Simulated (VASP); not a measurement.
Write the native input for VASP 6.6.1 that does the following.

* Task: single point
* Functional: PBE
* Potentials or basis: VASP PAW PBE potentials, release 64 (B, P, Ir)
* Cutoff: 520 eV
* k mesh: 10 × 10 × 8
* Occupations: gaussian, width 0.1 eV
* Spin: no spin polarisation
* Dipole correction: no
* Further INCAR settings: ALGO = Normal; EDIFF = 1e-06; NBANDS = 26

The structure of B4PIr2 lies in POSCAR:

```
B4PIr2
1.0
    3.8620131047      0.0000000000      0.0000000000
    0.0000000000      3.8620131047      0.0000000000
    0.0000000000      0.0000000000      5.6973117787
B P Ir
4 1 2
Direct
    0.0000000000      0.0000000000      0.8601620302
    0.0000000000      0.0000000000      0.1398379698
    0.5000000000      0.5000000000      0.5000000000
    0.5000000000      0.5000000000      0.0000000000
    0.0000000000      0.0000000000      0.5000000000
    0.0000000000      0.5000000000      0.7237849014
    0.5000000000      0.0000000000      0.2762150986
```

The cell was generated, and may not be a known phase.

One way to write it, as run:

INCAR

```
PREC = Accurate ; ENCUT = 520
EDIFF = 1E-6 ; ISMEAR = 0
SIGMA = 0.1 ; LREAL = F
LASPH = T ; NELM = 60
ALGO = Normal ; ISIF = 2
LWAVE = F ; LCHARG = F
GGA = PE ; NBANDS = 26
```

KPOINTS

```
regular mesh
0
Gamma
  10 10 8
```

Potentials or basis: VASP PAW PBE potentials, release 64 (B, P, Ir).

Launch:

```bash
$ cat potpaw_PBE.64/B/POTCAR potpaw_PBE.64/P/POTCAR potpaw_PBE.64/Ir/POTCAR > POTCAR
$ mpirun -np 1 vasp_std > vasp.out
```

It gave:

```
Pressure               : 0.5 GPa
Largest force          : 0.057 eV/Å
Band gap on the k mesh : zero (an odd number of electrons rules out a gap without spin polarisation)
```

Caveat: spin-orbit coupling is left out, which moves the levels of the heavy elements; an odd number of electrons without spin polarisation forces a metal; a magnetic or distorted state may lie lower.

Run time: 110 s on 1 thread of Intel(R) Xeon(R) 6975P-C (Granite Rapids), on a shared host, peak memory 0.35 GiB.
